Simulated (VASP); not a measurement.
# Cd2BiSb2 (I4/mmm) in VASP: a series of runs, part 2 of 2

VASP 6.6.1. Earlier steps stand in the parts before.

**3. Single point, PBE**

This run uses another cell than the first one, of 28.41 Å³/atom.

The input, INCAR:

```
  ALGO = Normal
  EDIFF = 1E-6
  ENCUT = 500
  GGA = PE
  GGA_COMPAT = False
  ISIF = 2
  ISMEAR = 0
  LASPH = True
  LCHARG = False
  LREAL = False
  LWAVE = False
  NBANDS = 32
  NELM = 120
  PREC = Accurate
  SIGMA = 0.1
```

The input, KPOINTS:

```
k-points
0
Gamma
  12 12 12
```

The input, POSCAR:

```
Cd2BiSb2
1.0
   -2.1328028168      2.1328028168      7.8079311279
    2.1328028168     -2.1328028168      7.8079311279
    2.1328028168      2.1328028168     -7.8079311279
Cd Sb Bi
2 2 1
Direct
    0.2500000000      0.7500000000      0.5000000000
    0.7500000000      0.2500000000      0.5000000000
    0.6068944497      0.6068944497      0.0000000000
    0.3931055503      0.3931055503      0.0000000000
    0.0000000000      0.0000000000      0.0000000000
```

Potentials or basis: VASP PAW PBE potentials, release 64 (Cd, Sb, Bi_d).

On the command line:

```
cat potpaw_PBE.64/Cd/POTCAR potpaw_PBE.64/Sb/POTCAR potpaw_PBE.64/Bi_d/POTCAR > POTCAR
mpirun -np 1 vasp_std > vasp.out
```

OUTCAR:

```text
EDIFF = 1E-6
   ENCUT = 500
   GGA = PE
   ISIF = 2
   ISMEAR = 0
   LASPH = True
   LREAL = False
   NELM = 120
   PREC = Accurate

 ion  position               nearest neighbor table
   1  0.250  0.750  0.500-   2 3.02   2 3.02   2 3.02   2 3.02   4 3.09   3 3.09   3 3.09   4 3.09

   2  0.750  0.250  0.500-   1 3.02   1 3.02   1 3.02   1 3.02   4 3.09   3 3.09   3 3.09   4 3.09

   3  0.607  0.607  0.000-   1 3.09   2 3.09   1 3.09   2 3.09   4 3.34   5 3.45   5 3.45   5 3.45
                             5 3.45
   4  0.393  0.393  0.000-   1 3.09   2 3.09   1 3.09   2 3.09   3 3.34   5 3.45   5 3.45   5 3.45
                             5 3.45
   5  0.000  0.000  0.000-   3 3.45   3 3.45   3 3.45   4 3.45   3 3.45   4 3.45   4 3.45   4 3.45

  LATTYP: Found a body centered tetragonal cell.
 ALAT       =     4.2656056336
 C/A-ratio  =     3.6608781020

  Lattice vectors:

 A1 = (  -2.1328028168,   2.1328028168,   7.8079311279)
 A2 = (   2.1328028168,  -2.1328028168,   7.8079311279)
 A3 = (   2.1328028168,   2.1328028168,  -7.8079311279)

Analysis of symmetry for initial positions (statically):
=====================================================================
[... 183 lines left out ...]
 fundamental gap:      0.0089457311
 Fermi energy:         5.3705365773

 k-point     1 :       0.0000    0.0000    0.0000
  band No.  band energies     occupation
      1     -17.7614      2.00000
      2     -17.7461      2.00000
      3     -17.7281      2.00000
      4     -17.7265      2.00000
      5     -17.7265      2.00000
      6      -6.8281      2.00000
[... 829 lines left out ...]
     31       9.5005      0.00000
     32      10.7663      0.00000

 [... further k-points ...]

------------------------ aborting loop because EDIFF is reached ----------------------------------------

  FORCE on cell =-STRESS in cart. coord.  units (eV):
  Direction    XX          YY          ZZ          XY          YZ          ZX
  --------------------------------------------------------------------------------------
  -------------------------------------------------------------------------------------
  Total        0.0909409      0.0909409      0.0680962      0.0000000      0.0000000      0.0000000
  in kB        1.0255872      1.0255872      0.7679561      0.0000000      0.0000000      0.0000000
  external PRESSURE =       0.9397102 kB  Pullay stress =       0.0000000 kB

 VOLUME and BASIS-vectors are now :
 -----------------------------------------------------------------------------
  energy-cutoff  :      500.00
  volume of cell :      142.07
      direct lattice vectors                 reciprocal lattice vectors
    -2.132802817  2.132802817  7.807931128     0.000000000  0.234433299  0.064037450
     2.132802817 -2.132802817  7.807931128     0.234433299  0.000000000  0.064037450
     2.132802817  2.132802817 -7.807931128     0.234433299  0.234433299  0.000000000

 POSITION                                       TOTAL-FORCE (eV/Angst)
 -----------------------------------------------------------------------------------
      2.13280      0.00000      3.90397        -0.000000     -0.000000     -0.000000
      0.00000      2.13280      3.90397        -0.000000     -0.000000      0.000000
      0.00000      0.00000      9.47718        -0.000000     -0.000000     -0.025506
      0.00000      0.00000      6.13868         0.000000      0.000000      0.025506
      0.00000      0.00000      0.00000        -0.000000     -0.000000      0.000000
 -----------------------------------------------------------------------------------
    total drift:                               -0.000000     -0.000000     -0.000000

  FREE ENERGIE OF THE ION-ELECTRON SYSTEM (eV)
  ---------------------------------------------------
  free  energy   TOTEN  =       -12.9533222568 eV

  energy  without entropy=      -12.9408707806  energy(sigma->0) =      -12.94709652
```

OSZICAR:

```text
N       E                     dE             d eps       ncg     rms          rms(c)
DAV:   1     0.409604524712E+03    0.40960E+03   -0.21598E+04 10432   0.141E+03
DAV:   2     0.139496508529E+02   -0.39565E+03   -0.38264E+03 11400   0.398E+02
DAV:   3    -0.126192090347E+02   -0.26569E+02   -0.26023E+02 12608   0.112E+02
DAV:   4    -0.132818756254E+02   -0.66267E+00   -0.66182E+00 11400   0.183E+01
DAV:   5    -0.133061604133E+02   -0.24285E-01   -0.24284E-01 15144   0.343E+00    0.505E+00
DAV:   6    -0.129535096673E+02    0.35265E+00   -0.82116E-01 11992   0.834E+00    0.441E+00
DAV:   7    -0.129553319403E+02   -0.18223E-02   -0.13998E-01 11976   0.186E+00    0.241E+00
DAV:   8    -0.129536505050E+02    0.16814E-02   -0.12777E-02 11432   0.103E+00    0.249E-01
DAV:   9    -0.129532467020E+02    0.40380E-03   -0.22400E-03 12336   0.439E-01    0.437E-02
DAV:  10    -0.129533049767E+02   -0.58275E-04   -0.29977E-04 11720   0.917E-02    0.278E-02
DAV:  11    -0.129533225652E+02   -0.17588E-04   -0.32310E-05 12200   0.497E-02    0.363E-03
DAV:  12    -0.129533222568E+02    0.30837E-06   -0.36443E-06 11240   0.138E-02
   1 F= -.12953322E+02 E0= -.12947097E+02  d E =-.124515E-01
```

It took 19 min on 1 thread of Intel Xeon 6975P-C (Granite Rapids), shared host; peak memory 1 GiB.

Results:

```yaml
Free_energy: -12.9533 eV
Pressure: 0.1 GPa
Largest_force: 0.026 eV/Å
Band_gap_on_the_k_mesh: zero (an odd number of electrons rules out a gap without spin polarisation)
```

Forces in eV/Å, atoms in the order of the input:
```
Cd   0.000  0.000  0.000
Cd   0.000  0.000  0.000
Sb   0.000  0.000 -0.026
Sb   0.000  0.000  0.026
Bi   0.000  0.000  0.000
```

Caveat: spin-orbit coupling is left out, which moves the levels of the heavy elements.

The gap in the log of VASP goes by the Fermi energy; the results here count the filled bands.